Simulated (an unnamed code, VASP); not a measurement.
# Ta3Ga in VASP and in the unnamed code

```
Ta Ga
1.0
    -1.98892    1.98892    4.46241
     1.98892   -1.98892    4.46241
     1.98892    1.98892   -4.46241
Ta Ga
3 1
Direct
  0.50000 0.50000 0.00000
  0.25000 0.75000 0.50000
  0.75000 0.25000 0.50000
  0.00000 0.00000 0.00000
```

Alike in both runs: functional PBE; k mesh 16 × 16 × 16; occupations gaussian, width 0.1 eV; no spin polarisation.

The unnamed code relaxed the structure, and its values are those at the end. VASP's run is a single point on that final structure, the one shown.

|  | VASP | unnamed code |
| --- | --- | --- |
| version | VASP 6.6.1 | unnamed code |
| potentials or method | VASP PAW PBE potentials, release 64 (Ta_pv, Ga_d) | scalar-relativistic, plane waves, PAW |
| plane-wave cutoff (eV) | 520 | 420 |
| valence electrons in the cell | 46 | 52 |

The unnamed code gave:

| Item | Value |
| --- | --- |
| gap on the k mesh at the Fermi level (eV) | none |
| pressure (GPa) | 0.0 |

Estimate VASP's values.

gap on the k mesh at the Fermi level (eV): none; pressure (GPa): 0.2.

A gap of «none» marks a metal or a gap that the smearing closes. VASP's potentials hold 46 valence electrons a cell and the unnamed code's 52, so a difference there can come from the potentials and not from the codes.

Spin-orbit coupling is off throughout.

Time and hardware:

|  | VASP | unnamed code |
| --- | --- | --- |
| wall time | not given | 70 s |
| run on | 1 core | 1 thread |
| processor | Intel Xeon 6975P-C (Granite Rapids) | AMD EPYC 9B45 (Zen 5) |
| launch command | `mpirun -np 1 vasp_std > vasp.out` | `dft run input.yaml --threads 1 --pin off --max-ram 2560MiB --backend cpu --events-out ev --progress --plain --runs-dir out` |

Each time is that of a single run on a host shared with other jobs, which can slow it. The unnamed code's time covers its whole relaxation, of 5 steps. The unnamed code was a development build.
